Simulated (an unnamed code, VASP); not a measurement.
C in VASP and in the unnamed code

POSCAR

```
C
1.0
    2.5346945611      0.0000000000      0.0000000000
   -1.2673472805      2.1951098808      0.0000000000
    0.0000000000      0.0000000000      8.3622368722
C
8
Direct
    0.0000000000      0.0000000000      0.0008143040
    0.3333333333      0.6666666667      0.2492477410
    0.0000000000      0.0000000000      0.5008143040
    0.6666666667      0.3333333333      0.7492477410
    0.0000000000      0.0000000000      0.1866856960
    0.3333333333      0.6666666667      0.4382522590
    0.0000000000      0.0000000000      0.6866856960
    0.6666666667      0.3333333333      0.9382522590
```

The input INCAR.step1:

```
SYSTEM = C
ALGO = Normal
EDIFF = 1E-5
ENCUT = 1430
GGA = PE
GGA_COMPAT = .False.
ISMEAR = 0
LASPH = .True.
LCHARG = .False.
LREAL = .False.
LWAVE = .True.
NBANDS = 26
NELM = 120
PREC = Accurate
SIGMA = 0.01
```

Contents of INCAR.step2:

```
SYSTEM = C
ALGO = Normal
EDIFF = 1E-6
ENCUT = 1430
GGA_COMPAT = .False.
ISIF = 2
ISMEAR = 0
ISTART = 1
LASPH = .True.
LCHARG = .True.
LELF = .True.
LMIXTAU = .True.
LREAL = .False.
LVHAR = .True.
LWAVE = .False.
METAGGA = R2SCAN
NBANDS = 26
NELM = 120
PREC = Accurate
SIGMA = 0.01
```

KPOINTS

```
k-points
0
Gamma
  9 9 4
  0 0 0
```

Input for the unnamed code:

```yaml
crystal:
  lattice:
    - [2.5346945611, 0.0, 0.0]
    - [-1.2673472805, 2.1951098808, 0.0]
    - [0.0, 0.0, 8.3622368722]
  atoms:
    - { symbol: C, position: [0.0, 0.0, 0.000814304] }
    - { symbol: C, position: [0.3333333333, 0.6666666667, 0.249247741] }
    - { symbol: C, position: [0.0, 0.0, 0.500814304] }
    - { symbol: C, position: [0.6666666667, 0.3333333333, 0.749247741] }
    - { symbol: C, position: [0.0, 0.0, 0.186685696] }
    - { symbol: C, position: [0.3333333333, 0.6666666667, 0.438252259] }
    - { symbol: C, position: [0.0, 0.0, 0.686685696] }
    - { symbol: C, position: [0.6666666667, 0.3333333333, 0.938252259] }
kpoints:
  mp_grid: { grid: [9, 9, 4] }
hamiltonian:
  xc: r2scan
scf:
  occupations: { method: fixed }
  n_extra_bands: 6
output:
  forces: true
  stress: true
  eigenvalues: true
```

Alike in both runs: task single point; functional r2SCAN; k mesh 9 × 9 × 4; no spin polarisation.

```csv
,VASP,unnamed code
version,VASP 6.6.1,unnamed code
potentials or method,"VASP PAW PBE potentials, release 64 (C_h)","plane waves, PAW"
plane-wave cutoff (eV),1430,500
occupations,"gaussian, width 0.01 eV",fixed
valence electrons in the cell,32,32
```

```csv
,VASP,unnamed code,unnamed code less VASP
gap on the k mesh at the Fermi level (eV),4.75,4.74,-0.003
pressure (GPa),-13.2,-12.6,+0.58
rms of the force components (eV/Å),0.013,0.012,-0.0010
```

VASP's potentials were made for PBE, not for r2SCAN. Atom by atom the forces differ by 0.001 eV/Å (rms over components).

How long it took:

|  | VASP | unnamed code |
| --- | --- | --- |
| wall time | not given | 2.9 s |
| run on | 1 core | 2 threads |
| processor | AMD EPYC 9R45 (Zen 5) | Arm Neoverse V1 |
| launch command | `mpirun -np 1 vasp_std > vasp.out` | `dft run input.yaml --threads 2 --pin off --max-ram 3686MiB --backend cpu --events-out ev --progress --plain --runs-dir out` |

Each run was timed once on a host shared with other jobs, which can slow it. A time includes anything else that the run computed. The unnamed code was a development build.
